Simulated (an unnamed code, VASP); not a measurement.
## Na2BrF: VASP beside the unnamed code

Contents of POSCAR:

```
Na2BrF
1.0
    1.9168407558      1.1066885264      6.2486125244
   -1.9168407558      1.1066885264      6.2486125244
    0.0000000000     -2.2133770528      6.2486125244
F Br Na
1 1 2
Direct
    1.0000000000      0.0000000000      0.0000000000
    0.5000000000      0.5000000000      0.5000000000
    0.2673367675      0.2673367675      0.2673367675
    0.7326632325      0.7326632325      0.7326632325
```

File INCAR.step1:

```
SYSTEM = Na2BrF
  ALGO = Normal
  EDIFF = 1E-4
  ENCUT = 520
  GGA = PE
  ISMEAR = 0
  LASPH = .True.
  LCHARG = .False.
  LREAL = .False.
  LWAVE = .True.
  NBANDS = 22
  NELM = 60
  PREC = Accurate
  SIGMA = 0.01
```

Contents of INCAR.step2:

```
SYSTEM = Na2BrF
  ALGO = Normal
  EDIFF = 1E-7
  ENCUT = 520
  ISIF = 2
  ISMEAR = 0
  ISTART = 1
  LASPH = .True.
  LCHARG = .False.
  LMIXTAU = .True.
  LREAL = .False.
  LWAVE = .False.
  METAGGA = R2SCAN
  NBANDS = 22
  NELM = 60
  PREC = Accurate
  SIGMA = 0.01
```

KPOINTS

```
k-points
0
Gamma
  6 6 6
  0 0 0
```

Input for the unnamed code:

```yaml
crystal:
  lattice:
    - [1.9168407558, 1.1066885264, 6.2486125244]
    - [-1.9168407558, 1.1066885264, 6.2486125244]
    - [0.0, -2.2133770528, 6.2486125244]
  atoms:
    - { symbol: F, position: [1.0, 0.0, 0.0] }
    - { symbol: Br, position: [0.5, 0.5, 0.5] }
    - { symbol: Na, position: [0.2673367675, 0.2673367675, 0.2673367675] }
    - { symbol: Na, position: [0.7326632325, 0.7326632325, 0.7326632325] }
kpoints:
  mp_grid: { grid: [6, 6, 6] }
hamiltonian:
  xc: r2scan
  pseudopotentials: { paw: { folder: soft_1 } }
scf:
  occupations: { method: fixed }
  n_extra_bands: 5
output:
  forces: true
  stress: true
  eigenvalues: true
```

Alike in both runs: task single point; functional r2SCAN; k mesh 6 × 6 × 6; no spin polarisation.

```csv
,VASP,unnamed code
version,VASP 6.6.1,unnamed code
potentials or method,"VASP PAW PBE potentials, release 64 (F, Br, Na_pv)","plane waves, PAW"
plane-wave cutoff (eV),520,500
occupations,"gaussian, width 0.01 eV",fixed
valence electrons in the cell,28,32
```

```tsv
	VASP	unnamed code	unnamed code less VASP
gap on the k mesh at the Fermi level (eV)	3.72	3.70	-0.025
pressure (GPa)	-1.9	-1.7	+0.26
traceless stress, the component that is largest in VASP (GPa)	0.06	0.05	-0.013
rms of the force components (eV/Å)	0.034	0.028	-0.0060
```

VASP's potentials were made for PBE, not for r2SCAN. Atom by atom the forces differ by 0.006 eV/Å (rms over components). VASP's potentials hold 28 valence electrons a cell and the unnamed code's 32, so a difference there can come from the potentials and not from the codes.

Time and hardware:

- unnamed code: 1.7 s of wall time on 2 threads of an AMD EPYC 9R45 (Zen 5), started by `dft run input.yaml --threads 2 --pin off --max-ram 2764MiB --backend cpu --events-out ev --progress --plain --runs-dir out`.

Each run was timed once on a host shared with other jobs, which can slow it. A run may also have computed things that aren't shown. The unnamed code was a development build.
